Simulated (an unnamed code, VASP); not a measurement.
## One calculation of MgO2, two programs

```xyz
3
Lattice="1.5566 0.8987 3.3892 -1.5566 0.8987 3.3892 0.0000 -1.7974 3.3892" Properties=species:S:1:pos:R:3 pbc="T T T"
Mg    0.0000    0.0000    0.0000
O     0.0000    0.0000    4.3597
O     0.0000    0.0000    5.8078
```

Change from the starting cell: strain -0.030 along x and y, -0.030 along z, atoms carried along.

Alike in both runs: task single point; functional r2SCAN; k mesh 12 × 12 × 12; occupations gaussian, width 0.05 eV; no spin polarisation.

|  | VASP | unnamed code |
| --- | --- | --- |
| version | VASP 6.6.1 | unnamed code |
| potentials or method | VASP PAW PBE potentials, release 64 (Mg_sv, O) | scalar-relativistic, plane waves, PAW |
| plane-wave cutoff (eV) | 920 | 500 |
| valence electrons in the cell | 22 | 22 |

VASP gave:

```
gap on the k mesh at the Fermi level (eV)                     : 3.53
least direct gap on the mesh (eV)                             : 3.53
pressure (GPa)                                                : 9.3
traceless stress, the component that is largest in VASP (GPa) : 6.03
rms of the force components (eV/Å)                            : 0.226
```

**Question.** Which values does the unnamed code return?

**Answer.** gap on the k mesh at the Fermi level (eV): 3.55; least direct gap on the mesh (eV): 3.55; pressure (GPa): 8.3; traceless stress, the component that is largest in VASP (GPa): 4.66; rms of the force components (eV/Å): 0.119.

VASP's potentials were made for PBE, not for r2SCAN. Atom by atom the forces differ by 0.108 eV/Å (rms over components).

Cost of the runs:

|  | VASP | unnamed code |
| --- | --- | --- |
| wall time | not given | 7 s |
| run on | 1 core | 1 thread |
| processor | Intel Xeon Platinum 8488C (Sapphire Rapids) | Intel Xeon 6975P-C (Granite Rapids) |
| launch command | `mpirun -np 1 vasp_std > vasp.out` | `dft run input.yaml --threads 1 --pin off --max-ram 2560MiB --backend cpu --events-out ev --progress --plain --runs-dir out` |

Each time is that of a single run on a shared host, so it is rough. A time includes anything else that the run computed. The unnamed code was a development build. These times show the scale of the cost.
